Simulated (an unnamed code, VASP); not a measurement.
# AgI in VASP and in the unnamed code

File INCAR:

```
PREC = Accurate
ENCUT = 500
EDIFF = 1E-6
ISMEAR = -1
SIGMA = 0.05
LREAL = False
LASPH = True
NELM = 120
ALGO = Normal
ISIF = 2
LWAVE = False
LCHARG = True
LELF = True
LVHAR = True
NBANDS = 16
GGA_COMPAT = False
```

File KPOINTS:

```
regular mesh
0
Gamma
  7 7 7
```

The input POSCAR:

```
AgI
1.0
    0.0000000000      3.2999768998      3.2999768998
    3.2999768998      0.0000000000      3.2999768998
    3.2999768998      3.2999768998      0.0000000000
I Ag
1 1
Direct
    0.7500000000      0.7500000000      0.7500000000
    0.0000000000      0.0000000000      0.0000000000
```

Contents of input.yaml:

```yaml
crystal:
  lattice:
    - [0.0, 3.2999768998, 3.2999768998]
    - [3.2999768998, 0.0, 3.2999768998]
    - [3.2999768998, 3.2999768998, 0.0]
  atoms:
    - { symbol: I, position: [0.75, 0.75, 0.75] }
    - { symbol: Ag, position: [0.0, 0.0, 0.0] }
hamiltonian:
  xc: lda
  pseudopotentials: { kind: paw }
kpoints:
  mp_grid: { grid: [7, 7, 7] }
scf:
  occupations: { method: fermi_dirac, width: 0.05 }
output:
  forces: true
  stress: true
  eigenvalues: true
  write_density: true
  write_potential: true
  elf: true
  volumetric_format: npy
```

Alike in both runs: task single point; functional LDA; k mesh 7 × 7 × 7; occupations fermi-dirac, width 0.05 eV; no spin polarisation.

|  | VASP | unnamed code |
| --- | --- | --- |
| version | VASP 6.6.1 | unnamed code |
| potentials or method | VASP PAW LDA potentials, release 64 (I, Ag) | unnamed-code PAW |
| plane-wave cutoff (eV) | 500 | 420 |
| valence electrons in the cell | 18 | 36 |

VASP gave:

* gap on the k mesh at the Fermi level (eV): 1.09
* least direct gap on the mesh (eV): 1.09
* pressure (GPa): -3.5

Task: What did the unnamed code give for the same quantities?

Result: gap on the k mesh at the Fermi level (eV): 1.06; least direct gap on the mesh (eV): 1.06; pressure (GPa): -3.5.

LDA's correlation is that of Perdew and Zunger in VASP and of Perdew and Wang (1992) in the unnamed code. VASP's potentials hold 18 valence electrons a cell and the unnamed code's 36, so a difference there can come from the potentials and not from the codes.

Neither program's run includes spin-orbit coupling. Noted on the unnamed code's run: odd divisions of the mesh miss points on the zone boundary, where band edges often lie, so the gap on the mesh can be too wide.

Run times:

- unnamed code: 2.9 s of wall time on 1 thread of an Intel Xeon at 2.3 GHz, started by `dft run input.yaml --threads 1 --pin off --max-ram 3584MiB --backend cpu --events-out ev --progress --plain --runs-dir out`.

Each run was timed once on a shared host, so it is rough. A run may also have computed things that aren't shown. The unnamed code was a development build. These times show the scale of the cost.
